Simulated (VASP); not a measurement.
# Be in VASP: further runs

Be is run at these levels: PBE; tasks: single point, relaxation of cell and atoms.

Program: VASP 6.6.1. These are calculated values, not measurements. Logs are shortened: lines on timing, memory, paths and dates and some standing lists are left out, and cuts for length are marked.

## Step 1: The cell of the first run

The structure is cubic, space group Im-3m (No. 229). The conventional cell has a = 2.500 Å, b = 2.500 Å, c = 2.500 Å, α = 90.00°, β = 90.00°, γ = 90.00°. Be (site symmetry m-3m) has 14 Be at 2.17 to 2.50 Å within 2.9 Å.

## Step 2: Single point, PBE

INCAR

```
ALGO = Normal ; EDIFF = 1E-7
ENCUT = 520 ; GGA = PE
ISIF = 2 ; ISMEAR = -1
LASPH = T ; LCHARG = F
LREAL = F ; LWAVE = F
NBANDS = 7 ; NELM = 80
PREC = Accurate ; SIGMA = 0.05
```

KPOINTS

```
k-points
0
Gamma
  20 20 20
```

POSCAR

```
Be
1.0
   -1.2502352778      1.2502352778      1.2502352778
    1.2502352778     -1.2502352778      1.2502352778
    1.2502352778      1.2502352778     -1.2502352778
Be
1
Direct
    0.0000000000      0.0000000000      0.0000000000
```

Potentials or basis: VASP PAW PBE potentials, release 64 (Be).

Run with:

```sh
cat potpaw_PBE.64/Be/POTCAR > POTCAR
mpirun -np 1 vasp_std > vasp.out
```

OUTCAR:

```text
EDIFF = 1E-7
   ENCUT = 520
   GGA = PE
   ISIF = 2
   ISMEAR = -1
   LASPH = T
   LREAL = F
   NELM = 80
   PREC = Accurate

 ion  position               nearest neighbor table
   1  0.000  0.000  0.000-

  LATTYP: Found a body centered cubic cell.
 ALAT       =     2.5004705556

  Lattice vectors:

 A1 = (  -1.2502352778,   1.2502352778,   1.2502352778)
 A2 = (   1.2502352778,  -1.2502352778,   1.2502352778)
 A3 = (   1.2502352778,   1.2502352778,  -1.2502352778)

Analysis of symmetry for initial positions (statically):
=====================================================================
 Subroutine PRICEL returns:
 Original cell was already a primitive cell.

 Routine SETGRP: Setting up the symmetry group for a
 body centered cubic supercell.

 Subroutine GETGRP returns: Found 48 space group operations
 (whereof 48 operations were pure point group operations)
 out of a pool of 48 trial point group operations.

The static configuration has the point symmetry O_h .

Analysis of symmetry for dynamics (positions and initial velocities):
=====================================================================
 Subroutine PRICEL returns:
 Original cell was already a primitive cell.

 Routine SETGRP: Setting up the symmetry group for a
 body centered cubic supercell.

 Subroutine GETGRP returns: Found 48 space group operations
 (whereof 48 operations were pure point group operations)
 out of a pool of 48 trial point group operations.

The dynamic configuration has the point symmetry O_h .

 Subroutine INISYM returns: Found 48 space group operations
 (whereof 48 operations are pure point group operations),
 and found     1 'primitive' translations

----------------------------------------------------------------------------------------

                                     Primitive cell

  volume of cell :       7.8169

  direct lattice vectors                    reciprocal lattice vectors
    -1.250235278  1.250235278  1.250235278     0.000000000  0.399924725  0.399924725
     1.250235278 -1.250235278  1.250235278     0.399924725  0.000000000  0.399924725
     1.250235278  1.250235278 -1.250235278     0.399924725  0.399924725  0.000000000

  length of vectors
     2.165471023  2.165471023  2.165471023     0.565578970  0.565578970  0.565578970

  position of ions in fractional coordinates (direct lattice)
     0.000000000  0.000000000  0.000000000

[... 68 lines left out ...]
   ICHARG =      2    charge: 1-file 2-atom 10-const
   ISPIN  =      1    spin polarized calculation?
   LNONCOLLINEAR =      F non collinear calculations
   LSORBIT =      F    spin-orbit coupling
   LASPH  =      T    aspherical Exc in radial PAW
   ENCUT  =  520.0 eV  38.22 Ry    6.18 a.u.   4.03  4.03  4.03*2*pi/ulx,y,z
   NELM   =     80;   NELMIN=  2; NELMDL= -5     # of ELM steps
   EDIFF  = 0.1E-06   stopping-criterion for ELM
   LREAL  =      F    real-space projection
   EDIFFG = 0.1E-05   stopping-criterion for IOM
   NSW    =      0    number of steps for IOM
   IBRION =     -1    ionic relax: 0-MD 1-quasi-New 2-CG
   NFREE  =      0    steps in history (QN), initial steepest desc. (CG)
   ISIF   =      2    stress and relaxation
   ISYM   =      2    0-nonsym 1-usesym 2-fastsym
   POTIM  = 0.5000    time-step for ionic-motion
   TEBEG  =    0.0;   TEEND  =   0.0 temperature during run
   PSTRESS=    0.0 pullay stress
   NELECT =       2.0000    total number of electrons
   NUPDOWN=      -1.0000    fix difference up-down
   EMIN   =  10.00;   EMAX   =-10.00  energy-range for DOS
   EFERMI =   0.00;   METHOD = LEGACY
   ISMEAR =    -1;   SIGMA  =   0.05  broadening in eV -4-tet -1-fermi 0-gaus
   EFERMI_NEDOS =   21; number of points for ismear=-14 and -15
   IALGO  =     38    algorithm
   IMIX   =      4    mixing-type and parameters
     AMIX     =   0.40;   BMIX     =  1.00
     AMIX_MAG =   1.60;   BMIX_MAG =  1.00
  volume/ion in A,a.u.               =       7.82        52.75
  Fermi-wavevector in a.u.,A,eV,Ry     =   1.039297  1.963987 14.696178  1.080139
  Thomas-Fermi vector in A             =   2.173821
   LORBIT       =      0    0 simple, 1 ext, 2 COOP (PROOUT), +10 PAW based schemes
   GGA     = PE    functional components
   LHFCALC =     F    Hartree Fock is set to
   AEXX    =    0.0000 exact exchange contribution
   IVDW    =     0    specifies the selected vdW correction
   LEPSILON=     F    determine dielectric tensor
   LRPA    =     F    only Hartree local field effects (RPA)
 non-spin polarized calculation
  energy-cutoff  :      520.00
  volume of cell :        7.82
 maximum number of plane-waves:       236
   NGX =  7   NGY =  7   NGZ =  7

 number of electron       2.0000000 magnetization

 Free energy of the ion-electron system (eV)
  ---------------------------------------------------
  ext. energy  EPLUGINS =         0.00000000
  ---------------------------------------------------
  free energy    TOTEN  =        -3.66811641 eV

  energy without entropy =       -3.66699814  energy(sigma->0) =       -3.66755728

 E-fermi :   7.9791     XC(G=0): -10.6496

 val. band max:        7.9602159120   @ k =  -0.3500  -0.4000   0.0500
 cond. band min:       7.9963543575   @ k =   0.3000   0.2500   0.1500
 fundamental gap:      0.0361384454
 Fermi energy:         7.9791037634

 k-point     1 :       0.0000    0.0000    0.0000
  band No.  band energies     occupation
      1      -4.2961      2.00000
      2      27.4329      0.00000
      3      27.4329      0.00000
      4      27.4329      0.00000
      5      38.8168      0.00000
      6      38.8168      0.00000
      7      38.8168      0.00000
[... 221 lines left out ...]
 k-point    24 :       0.2500    0.1000    0.0000
  band No.  band energies     occupation
      1      -0.8732      2.00000
      2      15.5923      0.00000
      3      20.5237      0.00000
      4      23.3262      0.00000
      5      32.7216      0.00000
      6      33.6782      0.00000
      7      40.5670      0.00000

 [... further k-points ...]
[... 5 lines left out ...]
  --------------------------------------------------------------------------------------
  -------------------------------------------------------------------------------------
  Total        0.0068416      0.0068416      0.0068416      0.0000000      0.0000000     -0.0000000
  in kB        1.4022748      1.4022748      1.4022748      0.0000000      0.0000000     -0.0000000
  external PRESSURE =       1.4022748 kB  Pullay stress =       0.0000000 kB

 VOLUME and BASIS-vectors are now :
 -----------------------------------------------------------------------------
  energy-cutoff  :      520.00
  volume of cell :        7.82
      direct lattice vectors                 reciprocal lattice vectors
    -1.250235278  1.250235278  1.250235278     0.000000000  0.399924725  0.399924725
     1.250235278 -1.250235278  1.250235278     0.399924725  0.000000000  0.399924725
     1.250235278  1.250235278 -1.250235278     0.399924725  0.399924725  0.000000000

 POSITION                                       TOTAL-FORCE (eV/Angst)
 -----------------------------------------------------------------------------------
      0.00000      0.00000      0.00000         0.000000      0.000000      0.000000
 -----------------------------------------------------------------------------------
    total drift:                                0.000000     -0.000000     -0.000000

  FREE ENERGIE OF THE ION-ELECTRON SYSTEM (eV)
  ---------------------------------------------------
  free  energy   TOTEN  =        -3.6681164135 eV

  energy  without entropy=       -3.6669981406  energy(sigma->0) =       -3.66755728
```

OSZICAR:

```text
N       E                     dE             d eps       ncg     rms          rms(c)
DAV:   1    -0.238492371912E+01   -0.23849E+01   -0.11757E+03  3864   0.238E+02
DAV:   2    -0.369630644727E+01   -0.13114E+01   -0.12675E+01  4851   0.261E+01
DAV:   3    -0.369853060085E+01   -0.22242E-02   -0.22238E-02  4046   0.933E-01
DAV:   4    -0.369853103436E+01   -0.43351E-06   -0.43343E-06  5432   0.134E-02
DAV:   5    -0.369853103477E+01   -0.41085E-09   -0.84775E-10  4165   0.706E-05    0.787E-01
DAV:   6    -0.367669158581E+01    0.21839E-01   -0.24660E-03  3976   0.483E-01    0.485E-01
DAV:   7    -0.366813821941E+01    0.85534E-02   -0.24226E-03  3864   0.503E-01    0.181E-02
DAV:   8    -0.366811620389E+01    0.22016E-04   -0.79895E-06  4088   0.244E-02    0.679E-03
DAV:   9    -0.366811642137E+01   -0.21748E-06   -0.98079E-07  4410   0.700E-03    0.323E-04
DAV:  10    -0.366811641349E+01    0.78817E-08   -0.99953E-10  2604   0.335E-04
   1 F= -.36681164E+01 E0= -.36675573E+01  d E =-.111827E-02
```

stdout:

```text
POSCAR found type information on POSCAR Be
 POSCAR found :  1 types and       1 ions
 scaLAPACK will be used
 LDA part: xc-table for (Slater+PW92), standard interpolation
 POSCAR, INCAR and KPOINTS ok, starting setup
 FFT: planning ... GRIDC
 FFT: planning ... GRID_SOFT
 FFT: planning ... GRID
 WAVECAR not read
 entering main loop
```

Wall time 6.9 s (1 thread of AMD EPYC 7R13 (Zen 3), shared host); peak memory 0.09 GiB.

What came out:

```yaml
Free_energy: -3.6681 eV
Pressure: 0.1 GPa
Band_gap_on_the_k_mesh: zero (band 1 reaches 11.97 eV, above the bottom of band 2 at 6.68 eV)
```

Levels at points of the mesh, in eV from the Fermi level:
| k point | band 1 | band 2 | band 3 | band 4 | band 5 |
| --- | --- | --- | --- | --- | --- |
| (0.00, 0.00, 0.00) | -12.28 | 19.45 | 19.45 | 19.45 | 30.84 |
| (0.50, 0.00, 0.00) | -5.24 | 0.40 | 12.31 | 15.53 | 20.47 |
| (0.50, 0.50, 0.50) | 3.99 | 3.99 | 3.99 | 9.84 | 9.84 |

## Step 3: Single point, PBE (z stretched by -3 % at fixed volume)

INCAR

```
PREC     = Accurate       # precision mode
ENCUT    = 520            # plane-wave cutoff, eV
EDIFF    = 1E-6           # SCF threshold, eV
ISMEAR   = -1             # smearing method
SIGMA    = 0.05           # smearing width, eV
LREAL    = False          # projectors in reciprocal space
LASPH    = True           # aspherical terms in the spheres
NELM     = 100            # most SCF steps
ALGO     = Normal         # electronic algorithm
ISIF     = 2              # what is computed and relaxed
LWAVE    = False          # write WAVECAR
LCHARG   = False          # write CHGCAR
GGA      = PE             # functional
NBANDS   = 7              # bands
```

KPOINTS

```
regular mesh
0
Gamma
  20 20 20
```

POSCAR

```
Be
1.0
   -1.2694215948      1.2694215948      1.2127282195
    1.2694215948     -1.2694215948      1.2127282195
    1.2694215948      1.2694215948     -1.2127282195
Be
1
Direct
    0.0000000000      0.0000000000      0.0000000000
```

Potentials or basis: VASP PAW PBE potentials, release 64 (Be).

Run with:

```sh
cat potpaw_PBE.64/Be/POTCAR > POTCAR
mpirun -np 1 vasp_std > vasp.out
```

Run time: 15 s. Hardware: 1 thread of AMD EPYC 7R13 (Zen 3), shared host; peak memory 0.1 GiB.

The run converged. Its results:

* Free energy: -3.6640 eV
* Pressure: 0.4 GPa
* Band gap on the k mesh: zero (band 1 reaches 11.38 eV, above the bottom of band 2 at 6.83 eV)

Stress tensor (GPa, compression positive):
```
-0.83  0.00  0.00
 0.00 -0.83  0.00
 0.00  0.00  2.93
```

Levels at points of the mesh, in eV from the Fermi level:
```
           k point  band 1  band 2  band 3  band 4
(0.00, 0.00, 0.00)  -12.30   19.25   19.25   19.73
(0.50, 0.00, 0.00)   -5.13    0.59   11.96   15.01
(0.50, 0.50, 0.00)   -5.49   -0.01   13.03   16.49
(0.50, 0.50, 0.50)    3.38    3.38    5.21    9.27
```

[end of part 1 of 2]
